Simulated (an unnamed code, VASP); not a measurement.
**Two plane-wave programs on InGaAs2**

INCAR

```
PREC     = Accurate       # precision mode
ENCUT    = 520            # plane-wave cutoff, eV
EDIFF    = 1E-6           # SCF threshold, eV
ISMEAR   = 0              # smearing method
SIGMA    = 0.15           # smearing width, eV
LREAL    = F              # projectors in reciprocal space
LASPH    = T              # aspherical terms in the spheres
NELM     = 80             # most SCF steps
ALGO     = Normal         # electronic algorithm
ISIF     = 2              # what is computed and relaxed
LWAVE    = F              # write WAVECAR
LCHARG   = T              # write CHGCAR
GGA      = PS             # functional
LELF     = T              # ELF
LVHAR    = T            
NBANDS   = 46             # bands
```

KPOINTS

```
regular mesh
0
Gamma
  12 12 4
```

File POSCAR:

```
InGaAs2
1.0
    4.1441162574      0.0000000000      0.0000000000
    0.0000000000      4.1441162574      0.0000000000
    0.0000000000      0.0000000000     11.8079956715
In Ga As
2 2 4
Direct
    0.0000000000      0.0000000000      0.2500000000
    0.0000000000      0.0000000000      0.7500000000
    0.5000000000      0.5000000000      0.5000000000
    0.5000000000      0.5000000000      0.0000000000
    0.5000000000      0.0000000000      0.3848548534
    0.5000000000      0.0000000000      0.8848548534
    0.0000000000      0.5000000000      0.1151451466
    0.0000000000      0.5000000000      0.6151451466
```

Input for the unnamed code:

```yaml
crystal:
  lattice:
    - [4.1441162574, 0.0, 0.0]
    - [0.0, 4.1441162574, 0.0]
    - [0.0, 0.0, 11.8079956715]
  atoms:
    - { symbol: In, position: [0.0, 0.0, 0.25] }
    - { symbol: In, position: [0.0, 0.0, 0.75] }
    - { symbol: Ga, position: [0.5, 0.5, 0.5] }
    - { symbol: Ga, position: [0.5, 0.5, 0.0] }
    - { symbol: As, position: [0.5, 0.0, 0.3848548534] }
    - { symbol: As, position: [0.5, 0.0, 0.8848548534] }
    - { symbol: As, position: [0.0, 0.5, 0.1151451466] }
    - { symbol: As, position: [0.0, 0.5, 0.6151451466] }
basis:
  ecutwfc: 420
kpoints:
  mp_grid: { grid: [12, 12, 4] }
hamiltonian:
  xc: pbesol
scf:
  occupations: { method: gaussian, width: 0.15 }
output:
  forces: true
  stress: true
  eigenvalues: true
```

Alike in both runs: task single point; functional PBEsol; k mesh 12 × 12 × 4; occupations gaussian, width 0.15 eV; no spin polarisation.

```csv
,VASP,unnamed code
version,VASP 6.6.1,unnamed code
potentials or method,"VASP PAW PBE potentials, release 64 (In_d, Ga_d, As), cutoff 520 eV","scalar-relativistic, plane waves, PAW"
valence electrons in the cell,72,112
```

The unnamed code gave:

| Property | Result |
| --- | --- |
| gap on the k mesh at the Fermi level (eV) | none |
| pressure (GPa) | 0.0 |

Q: Estimate VASP's values.

A: gap on the k mesh at the Fermi level (eV): none; pressure (GPa): 0.1.

VASP's potentials were made for PBE, not for PBEsol. A gap of «none» marks a metal or a gap that the smearing closes. With one functional, cell and mesh, what is left measures potentials, basis and numerics. VASP's potentials hold 72 valence electrons a cell and the unnamed code's 112, so a difference there can come from the potentials and not from the codes.

Run times:

- unnamed code: 39 s of wall time on 2 threads of an Intel Xeon Platinum 8375C (Ice Lake), started by `dft run input.yaml --threads 2 --pin off --max-ram 5120MiB --backend cpu --events-out ev --progress --plain --runs-dir out`.

Each time is that of a single run on a host shared with other jobs, which can slow it. A time includes anything else that the run computed. The unnamed code was a development build. These times show the scale of the cost.
